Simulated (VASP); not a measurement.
Runs of VASP 6.6.1 on NaI. The structure is that of space group Fm-3m (No. 225), or close to it. The cells are those of the table. 

```csv
task,level,spin,cell,k mesh,cutoff (eV),smearing,gap on the mesh (eV),pressure (GPa),relaxed volume (Å³/atom)
relaxation of cell and atoms,r2SCAN,off,"relaxed from a = 4.614 Å, angles 60.0°, 2 atoms",6 × 6 × 6,600,fermi-dirac 0.02 eV,4.48,0.0,33.46
single point,PBE,off,"a = 4.568 Å, angles 60.0°, 2 atoms",4 × 4 × 4,520,gaussian 0.01 eV,3.66,0.6,-
single point,PBE,"non-collinear, zero start, SOC","a = 4.568 Å, angles 60.0°, 2 atoms",8 × 8 × 8,520,gaussian 0.01 eV,-,0.6,-
single point,r2SCAN,off,"a = 4.568 Å, angles 60.0°, 2 atoms",6 × 6 × 6,520,fermi-dirac 0.02 eV,4.46,-0.1,-
relaxation of cell and atoms,PBE,off,"relaxed from a = 4.380 Å, angles 60.0°, 2 atoms",6 × 6 × 6,600,fermi-dirac 0.02 eV,3.57,0.0,34.82
single point,PBE,off,"a = 4.614 Å, angles 60.0°, 2 atoms",6 × 6 × 6,520,fermi-dirac 0.02 eV,(b),(a),-
single point,r2SCAN,off,"a = 4.568 Å, angles 60.0°, 2 atoms",8 × 8 × 8,520,gaussian 0.01 eV,4.46,-0.1,-
dielectric tensor,r2SCAN,off,"a = 4.568 Å, angles 60.0°, 2 atoms",6 × 6 × 6,520,gaussian 0.01 eV,4.46,-,-
single point,PBE,off,"a = 4.568 Å, angles 60.0°, 2 atoms",8 × 8 × 8,520,fermi-dirac 0.02 eV,3.66,0.6,-
```

Alike in all rows: potentials or basis VASP PAW PBE potentials, release 64 (Na_pv, I).

**Question.** Fill in the values left out.

**Answer.** (a) 0.1; (b) 3.58.

Caveats: some runs use coarse meshes; spin-orbit coupling is left out, which moves the levels of the heavy elements (at least some runs); the PAW data sets were made with another functional, which shifts forces and pressure a little (at least some runs); the volume moved by over 15 % at a fixed basis, so the end points are rough (at least some runs).

A k mesh can miss the band edges, and rows without SOC leave out spin-orbit coupling on I.

Cost: 9 timed runs behind this (inputs of 2 atoms) took 23 s to 55 min of wall time each (median 2 min), on one MPI rank of Intel Xeon 8259CL. Of these: PBE single point (3 runs), 23 to 43 s each; PBE cell relaxation, 2 min; r2SCAN single point (2 runs), 1.9 to 2.8 min each; PBE single point with spin-orbit coupling, 3.2 min; r2SCAN cell relaxation, 8.3 min. Launch command of the longest: `mpirun -np 1 vasp_std > vasp.out`. Each time covers all that its run computed. The hosts were shared with other jobs.
